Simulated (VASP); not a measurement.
A run of VASP 6.6.1 is set up as follows.

Contents of POSCAR:

```
TaN
1.0
    3.2755095321      0.0000000000      0.0000000000
   -1.6377547660      2.8366744651      0.0000000000
    0.0000000000      0.0000000000      5.8792531290
Ta N
2 2
Direct
    0.3333333333      0.6666666667      0.0252614438
    0.6666666667      0.3333333333      0.5252614438
    0.3333333333      0.6666666667      0.3597385562
    0.6666666667      0.3333333333      0.8597385562
```

The input INCAR.step1:

```
SYSTEM = TaN
ALGO = Normal
EDIFF = 1E-4
ENCUT = 520
GGA = PE
ISMEAR = 0
LASPH = .TRUE.
LCHARG = .FALSE.
LREAL = .FALSE.
LWAVE = .TRUE.
NBANDS = 24
NELM = 80
PREC = Accurate
SIGMA = 0.1
```

File INCAR.step2:

```
SYSTEM = TaN
ALGO = Normal
EDIFF = 1E-6
ENCUT = 520
ISIF = 2
ISMEAR = 0
ISTART = 1
LASPH = .TRUE.
LCHARG = .FALSE.
LMIXTAU = .TRUE.
LREAL = .FALSE.
LWAVE = .FALSE.
METAGGA = R2SCAN
NBANDS = 24
NELM = 80
PREC = Accurate
SIGMA = 0.1
```

The input KPOINTS:

```
k-points
0
G
  18 18 10
  0 0 0
```

Potentials or basis: VASP PAW PBE potentials, release 64 (Ta_pv, N).

Command:

```sh
$ cat potpaw_PBE.64/Ta_pv/POTCAR potpaw_PBE.64/N/POTCAR > POTCAR
$ cp INCAR.step1 INCAR
$ mpirun -np 1 vasp_std > vasp.out
$ cp INCAR.step2 INCAR
$ mpirun -np 1 vasp_std > vasp.out
```

**Question.** Estimate the band gap on the k mesh.

**Answer.** Zero (bands 16 and 17 overlap by 0.87 eV).

**Question.** What does it give for the largest force?

**Answer.** 0.044 eV/Å.

**Question.** Estimate the pressure.

**Answer.** -8.3 GPa.

Stress tensor (GPa, compression positive):
```
-13.11   0.00   0.00
  0.00 -13.11   0.00
  0.00   0.00   1.42
```

Caveat: the cell differs from its parent crystal (biaxial strain in the a-b plane: +4.5 %, then relaxed in part); the stress differs along the axes, from -13 to 1 GPa; the PAW data sets were made with another functional, which shifts forces and pressure a little; spin-orbit coupling is left out, which moves the levels of the heavy elements.

The r2SCAN single point behind this (4 atoms in its input) took 4.5 min of wall time on one MPI rank of Intel Xeon 6975P-C (Granite Rapids). The host was shared with other jobs.
